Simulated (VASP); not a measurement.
# IrC (NiAs type) (P6_3/mmc) in VASP: single point with LDA

Aim: the single point of IrC (NiAs type) with LDA.

Everything below comes from runs of VASP 6.6.1. Logs are shortened: lines on timing, memory, paths and dates and some standing lists are left out, and cuts for length are marked.

## 1. The cell of the first run

It takes space group P6_3/mmc (No. 194, hexagonal). Conventional cell: a = 3.024 Å, b = 3.024 Å, c = 5.103 Å, α = 90.00°, β = 90.00°, γ = 120.00°. Within 2.9 Å of Ir (site symmetry -3m) lie 6 C at 2.16 Å and 2 Ir at 2.55 Å. Within 2.9 Å of C (site symmetry -6m2) lie 6 Ir at 2.16 Å.

## 2. Single point, LDA

Contents of INCAR:

```
SYSTEM = IrC
  ALGO = Normal
  EDIFF = 1E-6
  ENCUT = 600
  GGA_COMPAT = .FALSE.
  ISIF = 2
  ISMEAR = -1
  LASPH = .TRUE.
  LCHARG = .FALSE.
  LREAL = .FALSE.
  LWAVE = .FALSE.
  NBANDS = 21
  NELM = 120
  PREC = Accurate
  SIGMA = 0.1
```

Contents of KPOINTS:

```
k-points
0
G
  11 11 6
  0 0 0
```

Contents of POSCAR:

```
IrC
1.0
    3.0244598195      0.0000000000      0.0000000000
   -1.5122299097      2.6192590364      0.0000000000
    0.0000000000      0.0000000000      5.1033075361
Ir C
2 2
Direct
    0.0000000000      0.0000000000      0.0000000000
    0.0000000000      0.0000000000      0.5000000000
    0.3333333333      0.6666666667      0.2500000000
    0.6666666667      0.3333333333      0.7500000000
```

Potentials or basis: VASP PAW LDA potentials, release 64 (Ir, C).

Launch:

```console
$ cat potpaw_LDA.64/Ir/POTCAR potpaw_LDA.64/C/POTCAR > POTCAR
$ mpirun -np 1 vasp_std > vasp.out
```

OUTCAR:

```text
SYSTEM = IrC
   EDIFF = 1E-6
   ENCUT = 600
   ISIF = 2
   ISMEAR = -1
   LASPH = .TRUE.
   LREAL = .FALSE.
   NELM = 120
   PREC = Accurate

 ion  position               nearest neighbor table
   1  0.000  0.000  0.000-   3 2.16   4 2.16   3 2.16   4 2.16   4 2.16   3 2.16   2 2.55   2 2.55

   2  0.000  0.000  0.500-   3 2.16   4 2.16   3 2.16   4 2.16   4 2.16   3 2.16   1 2.55   1 2.55

   3  0.333  0.667  0.250-   1 2.16   2 2.16   1 2.16   2 2.16   1 2.16   2 2.16
   4  0.667  0.333  0.750-   1 2.16   2 2.16   1 2.16   2 2.16   1 2.16   2 2.16

  LATTYP: Found a hexagonal cell.
 ALAT       =     3.0244598195
 C/A-ratio  =     1.6873451263

  Lattice vectors:

 A1 = (   3.0244598195,   0.0000000000,   0.0000000000)
 A2 = (  -1.5122299097,   2.6192590364,   0.0000000000)
 A3 = (   0.0000000000,   0.0000000000,   5.1033075361)

Analysis of symmetry for initial positions (statically):
=====================================================================
 Subroutine PRICEL returns:
 Original cell was already a primitive cell.

 Routine SETGRP: Setting up the symmetry group for a
 hexagonal supercell.

 Subroutine GETGRP returns: Found 24 space group operations
 (whereof 12 operations were pure point group operations)
 out of a pool of 24 trial point group operations.

The static configuration has the point symmetry D_3d.
 The point group associated with its full space group is D_6h.

Analysis of symmetry for dynamics (positions and initial velocities):
=====================================================================
 Subroutine PRICEL returns:
 Original cell was already a primitive cell.

 Routine SETGRP: Setting up the symmetry group for a
 hexagonal supercell.

 Subroutine GETGRP returns: Found 24 space group operations
 (whereof 12 operations were pure point group operations)
 out of a pool of 24 trial point group operations.

The dynamic configuration has the point symmetry D_3d.
 The point group associated with its full space group is D_6h.

 Subroutine INISYM returns: Found 24 space group operations
 (whereof 12 operations are pure point group operations),
 and found     1 'primitive' translations

----------------------------------------------------------------------------------------

                                     Primitive cell

  volume of cell :      40.4276

  direct lattice vectors                    reciprocal lattice vectors
     3.024459820  0.000000000  0.000000000     0.330637555  0.190893681  0.000000000
    -1.512229910  2.619259036  0.000000000     0.000000000  0.381787363  0.000000000
     0.000000000  0.000000000  5.103307536     0.000000000  0.000000000  0.195951350

  length of vectors
     3.024459820  3.024459819  5.103307536     0.381787363  0.381787363  0.195951350

  position of ions in fractional coordinates (direct lattice)
     0.000000000  0.000000000  0.000000000
     0.000000000  0.000000000  0.500000000
     0.333333333  0.666666667  0.250000000
     0.666666667  0.333333333  0.750000000

  ion indices of the primitive-cell ions
   primitive index   ion index
                 1           1
                 2           2
                 3           3
                 4           4

----------------------------------------------------------------------------------------

 KPOINTS: k-points

Automatic generation of k-mesh.
 Grid dimensions read from file:
 generate k-points for:   11   11    6

 Generating k-lattice:

  Cartesian coordinates                     Fractional coordinates (reciprocal lattice)
     0.030057960  0.017353971  0.000000000     0.090909091  0.000000000  0.000000000
     0.000000000  0.034707942  0.000000000     0.000000000  0.090909091  0.000000000
     0.000000000  0.000000000  0.032658558     0.000000000  0.000000000  0.166666667

  Length of vectors
     0.034707942  0.034707942  0.032658558

  Shift w.r.t. Gamma in fractional coordinates (k-lattice)
     0.000000000  0.000000000  0.000000000

 Subroutine IBZKPT returns following result:
 ===========================================

 Found     64 irreducible k-points:

 Following reciprocal coordinates:
            Coordinates               Weight
  0.000000  0.000000  0.000000      1.000000
  0.090909  0.000000  0.000000      6.000000
  0.181818  0.000000  0.000000      6.000000
  0.272727  0.000000  0.000000      6.000000
  0.363636  0.000000  0.000000      6.000000
  0.454545  0.000000  0.000000      6.000000
[... 16 lines left out ...]
  0.090909  0.090909  0.166667     12.000000
  0.181818  0.090909  0.166667     24.000000
 [... further k-points ...]
   k-points           NKPTS =     64   k-points in BZ     NKDIM =     64   number of bands    NBANDS=     21
   number of dos      NEDOS =    301   number of ions     NIONS =      4
   total plane-waves  NPLWV =  24192
   dimension x,y,z NGX =    24 NGY =   24 NGZ =   42
   dimension x,y,z NGXF=    48 NGYF=   48 NGZF=   84
   ions per type =               2   2
   NGX,Y,Z   is equivalent  to a cutoff of  13.19, 13.19, 13.68 a.u.
   NGXF,Y,Z  is equivalent  to a cutoff of  26.38, 26.38, 27.36 a.u.
 SYSTEM =  IrC
   PREC   = accura    normal or accurate (medium, high low for compatibility)
   ISTART =      0    job   : 0-new  1-cont  2-samecut
   ICHARG =      2    charge: 1-file 2-atom 10-const
   ISPIN  =      1    spin polarized calculation?
   LNONCOLLINEAR =      F non collinear calculations
   LSORBIT =      F    spin-orbit coupling
   LASPH  =      T    aspherical Exc in radial PAW
   ENCUT  =  600.0 eV  44.10 Ry    6.64 a.u.   6.04  6.04 10.19*2*pi/ulx,y,z
   NELM   =    120;   NELMIN=  2; NELMDL= -5     # of ELM steps
   EDIFF  = 0.1E-05   stopping-criterion for ELM
   LREAL  =      F    real-space projection
   EDIFFG = 0.1E-04   stopping-criterion for IOM
   NSW    =      0    number of steps for IOM
   IBRION =     -1    ionic relax: 0-MD 1-quasi-New 2-CG
   NFREE  =      0    steps in history (QN), initial steepest desc. (CG)
   ISIF   =      2    stress and relaxation
   ISYM   =      2    0-nonsym 1-usesym 2-fastsym
   POTIM  = 0.5000    time-step for ionic-motion
   TEBEG  =    0.0;   TEEND  =   0.0 temperature during run
   PSTRESS=    0.0 pullay stress
   NELECT =      26.0000    total number of electrons
   NUPDOWN=      -1.0000    fix difference up-down
   EMIN   =  10.00;   EMAX   =-10.00  energy-range for DOS
   EFERMI =   0.00;   METHOD = LEGACY
   ISMEAR =    -1;   SIGMA  =   0.10  broadening in eV -4-tet -1-fermi 0-gaus
   EFERMI_NEDOS =   21; number of points for ismear=-14 and -15
   IALGO  =     38    algorithm
   IMIX   =      4    mixing-type and parameters
     AMIX     =   0.40;   BMIX     =  1.00
     AMIX_MAG =   1.60;   BMIX_MAG =  1.00
  volume/ion in A,a.u.               =      10.11        68.20
  Fermi-wavevector in a.u.,A,eV,Ry     =   1.413101  2.670374 27.168863  1.996855
  Thomas-Fermi vector in A             =   2.534782
   LORBIT       =      0    0 simple, 1 ext, 2 COOP (PROOUT), +10 PAW based schemes
   GGA     = CA    functional components
   LHFCALC =     F    Hartree Fock is set to
   AEXX    =    0.0000 exact exchange contribution
   IVDW    =     0    specifies the selected vdW correction
   LEPSILON=     F    determine dielectric tensor
   LRPA    =     F    only Hartree local field effects (RPA)
 non-spin polarized calculation
  energy-cutoff  :      600.00
  volume of cell :       40.43
 maximum number of plane-waves:      1374
   NGX = 13   NGY = 13   NGZ = 21

 number of electron      26.0000001 magnetization

 Free energy of the ion-electron system (eV)
  ---------------------------------------------------
  ext. energy  EPLUGINS =         0.00000000
  ---------------------------------------------------
  free energy    TOTEN  =       -36.66384482 eV

  energy without entropy =      -36.56113697  energy(sigma->0) =      -36.61249090

 E-fermi :  10.2931     XC(G=0): -13.8348

 val. band max:       10.2614541124   @ k =   0.0909   0.0909   0.3333
 cond. band min:      10.3119872020   @ k =   0.2727   0.0909   0.3333
 fundamental gap:      0.0505330896
 Fermi energy:        10.2931017792

 k-point     1 :       0.0000    0.0000    0.0000
  band No.  band energies     occupation
      1      -5.4522      2.00000
      2      -1.0092      2.00000
      3       0.6595      2.00000
      4       3.0839      2.00000
      5       3.1687      2.00000
      6       3.1687      2.00000
[... 13 lines left out ...]
     20      17.5318      0.00000
     21      22.9420      0.00000

 k-point     2 :       0.0909    0.0000    0.0000
  band No.  band energies     occupation
      1      -5.2643      2.00000
      2      -1.2020      2.00000
      3       0.8993      2.00000
      4       3.1099      2.00000
      5       3.2184      2.00000
      6       3.3499      2.00000
[... 13 lines left out ...]
     20      17.9111      0.00000
     21      22.5739      0.00000

 k-point     3 :       0.1818    0.0000    0.0000
  band No.  band energies     occupation
      1      -4.7251      2.00000
      2      -1.6321      2.00000
      3       1.5656      2.00000
      4       3.1273      2.00000
      5       3.2756      2.00000
      6       3.6736      2.00000
[... 13 lines left out ...]
     20      18.8860      0.00000
     21      21.9849      0.00000
[... 457 lines left out ...]
 k-point    23 :       0.0909    0.0909    0.1667
  band No.  band energies     occupation
      1      -4.7284      2.00000
      2      -1.8831      2.00000
      3       1.6500      2.00000
      4       3.2691      2.00000
      5       3.4729      2.00000
      6       3.8144      2.00000
[... 13 lines left out ...]
     20      18.9480      0.00000
     21      22.1709      0.00000

 k-point    24 :       0.1818    0.0909    0.1667
  band No.  band energies     occupation
      1      -4.0677      2.00000
      2      -2.0683      2.00000
      3       2.1259      2.00000
      4       3.0044      2.00000
      5       3.5368      2.00000
      6       3.8002      2.00000
[... 13 lines left out ...]
     20      20.1451      0.00000
     21      21.3766      0.00000

 [... further k-points ...]

------------------------ aborting loop because EDIFF is reached ----------------------------------------

  FORCE on cell =-STRESS in cart. coord.  units (eV):
  Direction    XX          YY          ZZ          XY          YZ          ZX
  --------------------------------------------------------------------------------------
  -------------------------------------------------------------------------------------
  Total        2.0678180      2.0678180      2.3206283      0.0000000      0.0000000      0.0000000
  in kB       81.9492314     81.9492314     91.9682975      0.0000000      0.0000000      0.0000000
  external PRESSURE =      85.2889201 kB  Pullay stress =       0.0000000 kB

 VOLUME and BASIS-vectors are now :
 -----------------------------------------------------------------------------
  energy-cutoff  :      600.00
  volume of cell :       40.43
      direct lattice vectors                 reciprocal lattice vectors
     3.024459820  0.000000000  0.000000000     0.330637555  0.190893681  0.000000000
    -1.512229910  2.619259036  0.000000000     0.000000000  0.381787363  0.000000000
     0.000000000  0.000000000  5.103307536     0.000000000  0.000000000  0.195951350

 POSITION                                       TOTAL-FORCE (eV/Angst)
 -----------------------------------------------------------------------------------
      0.00000      0.00000      0.00000         0.000000      0.000000      0.000000
      0.00000      0.00000      2.55165         0.000000      0.000000      0.000000
     -0.00000      1.74617      1.27583         0.000000      0.000000      0.000000
      1.51223      0.87309      3.82748        -0.000000     -0.000000     -0.000000
 -----------------------------------------------------------------------------------
    total drift:                               -0.000000      0.000000      0.000000

  FREE ENERGIE OF THE ION-ELECTRON SYSTEM (eV)
  ---------------------------------------------------
  free  energy   TOTEN  =       -36.6638448184 eV

  energy  without entropy=      -36.5611369734  energy(sigma->0) =      -36.61249090
```

Run time: 42 s. Hardware: 1 thread of Intel Xeon 8481C, shared host; peak memory 0.19 GiB.

What came out:

- Free energy: -36.6638 eV
- Pressure: 8.5 GPa
- Band gap on the k mesh: zero (bands 13 and 14 overlap by 1.84 eV)

Stress tensor (GPa, compression positive):
```
8.19 0.00 0.00
0.00 8.19 0.00
0.00 0.00 9.20
```

Levels at points of the mesh, in eV from the Fermi level:
| k point | band 11 | band 12 | band 13 | band 14 | band 15 | band 16 |
| --- | --- | --- | --- | --- | --- | --- |
| (0.00, 0.00, 0.00) | -0.79 | -0.79 | -0.73 | -0.49 | -0.49 | 2.54 |
| (0.00, 0.00, 0.50) | -2.96 | -2.96 | -1.26 | -1.26 | 3.51 | 3.51 |

Caveat: the cell stands under pressure; spin-orbit coupling is left out, which moves the levels of the heavy elements.

The gap in the log of VASP goes by the Fermi energy; the results here count the filled bands.